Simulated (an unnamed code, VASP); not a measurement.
## One calculation of B2O, two programs

INCAR

```
SYSTEM = B2O
ALGO = Normal ; EDIFF = 1E-6
ENCUT = 520 ; GGA = PE
ISIF = 2 ; ISMEAR = 0
IVDW = 12 ; LASPH = .True.
LCHARG = .False. ; LREAL = .False.
LWAVE = .False. ; NBANDS = 21
NELM = 100 ; PREC = Accurate
SIGMA = 0.15
```

Contents of KPOINTS:

```
k-points
0
Gamma
  21 21 6
  0 0 0
```

Contents of POSCAR:

```
B2O
1.0
    2.6436037743      0.0000000000      0.0000000000
   -1.3218018872      2.2894280261      0.0000000000
    0.0000000000      0.0000000000     10.0503266938
B O
4 2
Direct
    0.0000000000      0.0000000000      0.4099026039
    0.0000000000      0.0000000000      0.5900973961
    0.6666666667      0.3333333333      0.0293462865
    0.3333333333      0.6666666667      0.9706537135
    0.6666666667      0.3333333333      0.3525784977
    0.3333333333      0.6666666667      0.6474215023
```

Input for the unnamed code:

```yaml
crystal:
  lattice:
    - [2.6436037743, 0.0, 0.0]
    - [-1.3218018872, 2.2894280261, 0.0]
    - [0.0, 0.0, 10.0503266938]
  atoms:
    - { symbol: B, position: [0.0, 0.0, 0.4099026039] }
    - { symbol: B, position: [0.0, 0.0, 0.5900973961] }
    - { symbol: B, position: [0.6666666667, 0.3333333333, 0.0293462865] }
    - { symbol: B, position: [0.3333333333, 0.6666666667, 0.9706537135] }
    - { symbol: O, position: [0.6666666667, 0.3333333333, 0.3525784977] }
    - { symbol: O, position: [0.3333333333, 0.6666666667, 0.6474215023] }
basis:
  ecutwfc: 520.0
kpoints:
  mp_grid: { grid: [21, 21, 6] }
hamiltonian:
  xc: pbe
  dispersion: d3bj
scf:
  occupations: { method: gaussian, width: 0.15 }
output:
  forces: true
  stress: true
  eigenvalues: true
```

Alike in both runs: task single point; functional PBE; dispersion D3(BJ); k mesh 21 × 21 × 6; occupations gaussian, width 0.15 eV; no spin polarisation.

|  | VASP | unnamed code |
| --- | --- | --- |
| version | VASP 6.6.1 | unnamed code |
| potentials or method | VASP PAW PBE potentials, release 64 (B, O) | scalar-relativistic, plane waves, PAW |
| plane-wave cutoff (eV) | 520 | 520 |
| valence electrons in the cell | 24 | 24 |

VASP gave:

```
gap on the k mesh at the Fermi level (eV)                     : none
pressure (GPa)                                                : -15.6
traceless stress, the component that is largest in VASP (GPa) : 5.36
rms of the force components (eV/Å)                            : 0.535
```

Task: Which values does the unnamed code return?

Result: gap on the k mesh at the Fermi level (eV): none; pressure (GPa): -15.7; traceless stress, the component that is largest in VASP (GPa): 5.66; rms of the force components (eV/Å): 0.536.

Atom by atom the forces differ by 0.007 eV/Å (rms over components). A gap of «none» marks a metal or a gap that the smearing closes.

How long it took:

|  | unnamed code | VASP |
| --- | --- | --- |
| wall time | 10 s | not given |
| run on | 2 threads | 1 core |
| processor | Arm Neoverse V1 | AMD EPYC 9R45 (Zen 5) |
| launch command | `dft run input.yaml --threads 2 --pin off --max-ram 4096MiB --backend cpu --events-out ev --progress --plain --runs-dir out` | `mpirun -np 1 vasp_std > vasp.out` |

Each run was timed once on a shared host, so it is rough. A run may also have computed things that aren't shown. The unnamed code was a development build.
